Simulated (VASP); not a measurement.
Crystal: NaW.

```xyz
2
Lattice="2.6721 0.0000 0.0000 0.0000 2.6721 0.0000 0.0000 0.0000 5.9859" Properties=species:S:1:pos:R:3 pbc="T T T"
Na    1.3360    1.3360    0.0000
W     1.3360    1.3360    2.9930
```

The cell was generated, and may not be a known phase.

| Quantity | Value |
| --- | --- |
| Program | VASP 6.6.1 |
| Task | relaxation of cell and atoms |
| Functional | PBE |
| Potentials or basis | VASP PAW PBE potentials, release 64 (Na_pv, W_sv) |
| Cutoff | 600 eV |
| k mesh | 6 × 6 × 4 |
| Occupations | gaussian, width 0.1 eV |
| Spin | no spin polarisation |

At the start: pressure -5.5 GPa; volume 21.37 Å³/atom.

Problem. How do energy, volume and symmetry change on relaxing?

Solution. Over 5 steps the energy falls by 30.8 meV/atom and the volume is 20.14 Å³/atom (-5.8 %); space group P4/mmm (No. 123, to 0.1 Å) before and after.

Step by step:
```tsv
step	energy change (eV)	largest force (eV/Å)	pressure (GPa)	volume (Å³)
1	0.0000	0.0000	-5.50	42.74
2	0.0031	0.0000	6.66	38.32
3	-0.0614	0.0000	-0.28	40.46
4	-0.0614	0.0000	-0.14	40.42
5	-0.0617	0.0000	-0.03	40.28
```

Final structure:
```
CELL_PARAMETERS angstrom
2.59923 0.00000 0.00000
0.00000 2.59923 0.00000
0.00000 0.00000 5.96211
ATOMIC_POSITIONS crystal
Na 0.50000 0.50000 0.00000
W 0.50000 0.50000 0.50000
```

Caveat: the k points lie up to 0.40 Å⁻¹ apart in the final cell, too coarse for converged energies and pressures of a metal.

The PBE cell relaxation behind this (2 atoms in its input) took 24 s on one MPI rank of Intel Xeon 6975P-C (Granite Rapids). Command: `mpirun -np 1 vasp_std > vasp.out`. The host was shared with other jobs.
